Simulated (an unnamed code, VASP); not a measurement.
Zn2SiN3 in VASP and in the unnamed code

```xyz
6
Lattice="3.5386 0.0000 0.0000 -1.7693 3.0645 0.0000 0.0000 0.0000 8.5261" Properties=species:S:1:pos:R:3 pbc="T T T"
Zn    0.0000    0.0000    6.6904
Zn    0.0000    0.0000    1.8357
Si    0.0000    0.0000    4.2630
N     0.0000    2.0430    4.2630
N     1.7693    1.0215    4.2630
N     0.0000    0.0000    0.0000
```

Alike in both runs: functional PBE; k mesh 6 × 6 × 2; occupations gaussian, width 0.1 eV; collinear spin.

The unnamed code relaxed the structure, and its values are those at the end. VASP's run is a single point on that final structure, the one shown.

```csv
,VASP,unnamed code
version,VASP 6.6.1,unnamed code
potentials or method,"VASP PAW PBE potentials, release 64 (Zn, Si, N)","scalar-relativistic, plane waves, PAW"
plane-wave cutoff (eV),520,420
valence electrons in the cell,43,43
```

VASP gave:

* gap on the k mesh at the Fermi level (eV): none
* pressure (GPa): 0.3
* rms of the force components (eV/Å): 0.030
* net moment per atom (μB): 0.24
* size of the moment on the site where the two differ most (μB): 0.05

Problem. Estimate the unnamed code's values.

Solution. gap on the k mesh at the Fermi level (eV): none; pressure (GPa): 0.1; rms of the force components (eV/Å): 0.005; net moment per atom (μB): 0.24; size of the moment on the site where the two differ most (μB): 0.03.

Site moments also hang on the region over which each program counts them. A gap of «none» marks a metal or a gap that the smearing closes.

The k mesh is coarse, so the values compare programs but aren't converged.

Run times:

- unnamed code: 63 s of wall time on 1 thread of an Arm Neoverse V1, started by `dft run input.yaml --threads 1 --pin off --max-ram 2560MiB --backend cpu --events-out ev --progress --plain --runs-dir out`.

Each time is that of a single run on a shared host, so it is rough. The unnamed code's time covers its whole relaxation, of 9 steps. The unnamed code was a development build.
